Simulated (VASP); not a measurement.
Here is a VASP 6.6.1 calculation.

File INCAR:

```
PREC = Accurate
ENCUT = 400
EDIFF = 1E-6
ISMEAR = 0
SIGMA = 0.04
LREAL = False
LASPH = True
NELM = 120
ALGO = Normal
ISIF = 2
LWAVE = False
LCHARG = True
LDIPOL = True
IDIPOL = 3
DIPOL = 0.5 0.5 0.499
GGA = PS
IVDW = 13
LELF = True
LVHAR = True
LVACPOTAV = True
NBANDS = 35
GGA_COMPAT = False
NELMDL = -8
```

The input KPOINTS:

```
regular mesh
0
Gamma
  12 12 1
```

Contents of POSCAR:

```
Mo2SeS3
1.0
    3.1552996899      0.0000000000      0.0000000000
   -1.5776498450      2.7325696880      0.0000000000
    0.0000000000      0.0000000000     24.5200000000
S Mo Se
3 2 1
Direct
    0.6666666667      0.3333333333      0.3147939033
    0.6666666667      0.3333333333      0.4412313584
    0.3333333333      0.6666666667      0.5543546285
    0.3333333333      0.6666666667      0.3780005833
    0.0000000000      0.0000000000      0.6170065766
    0.3333333333      0.6666666667      0.6868641734
```

Potentials or basis: VASP PAW PBE potentials, release 64 (S, Mo_sv, Se).

Launch:

```console
$ cat potpaw_PBE.64/S/POTCAR potpaw_PBE.64/Mo_sv/POTCAR potpaw_PBE.64/Se/POTCAR > POTCAR
$ mpirun -np 1 vasp_std > vasp.out
```

(1) What does it give for the dispersion energy per atom?

(2) Predict the band gap on the k mesh.

(3) Estimate the largest force.

Answers

(1) -0.220 eV.

(2) 0.92 eV (least direct gap 1.64 eV).

(3) 0.051 eV/Å.

Caveat: the PAW data sets were made with another functional, which shifts forces and pressure a little.

Run time: the PBEsol+D4 single point behind this (6 atoms in its input) took 3.3 min of wall time on one MPI rank of Intel Xeon 8481C. The host was shared with other jobs, which can slow a run.
